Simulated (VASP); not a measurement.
Here is a VASP 6.6.1 calculation.

The input INCAR:

```
SYSTEM = SiGe
ALGO = Normal ; DIPOL = 0.5 0.5 0.500
EDIFF = 1E-6 ; ENCUT = 410
GGA = PE ; GGA_COMPAT = .False.
IDIPOL = 3 ; ISIF = 2
ISMEAR = 0 ; IVDW = 12
LASPH = .True. ; LCHARG = .False.
LDIPOL = .True. ; LREAL = .False.
LWAVE = .False. ; NBANDS = 16
NELM = 120 ; NELMDL = -8
PREC = Accurate ; SIGMA = 0.1
```

The input KPOINTS:

```
k-points
0
Gamma
  12 12 1
  0 0 0
```

The input POSCAR:

```
SiGe
1.0
    3.8760000000      0.0000000000      0.0000000000
   -1.9380000000      3.3567144651      0.0000000000
    0.0000000000      0.0000000000     28.0000000000
Si Ge
1 1
Direct
    0.3333333333      0.6666666667      0.5000000000
    0.6666666667      0.3333333333      0.5000000000
```

Potentials or basis: VASP PAW PBE potentials, release 64 (Si, Ge_d).

The run is started by

```sh
$ cat potpaw_PBE.64/Si/POTCAR potpaw_PBE.64/Ge_d/POTCAR > POTCAR
$ mpirun -np 1 vasp_std > vasp.out
```

Question: Estimate the band gap on the k mesh.

Answer: 0.02 eV.

Question: What does it give for the dispersion energy per atom?

Answer: -0.177 eV.

Caveat: semilocal functionals underestimate gaps, and a narrow one can read as zero.

Time and hardware: the PBE+D3(BJ) single point behind this (2 atoms in its input) needed 3.3 min on one MPI rank of Intel Xeon 8481C. The host was shared with other jobs.
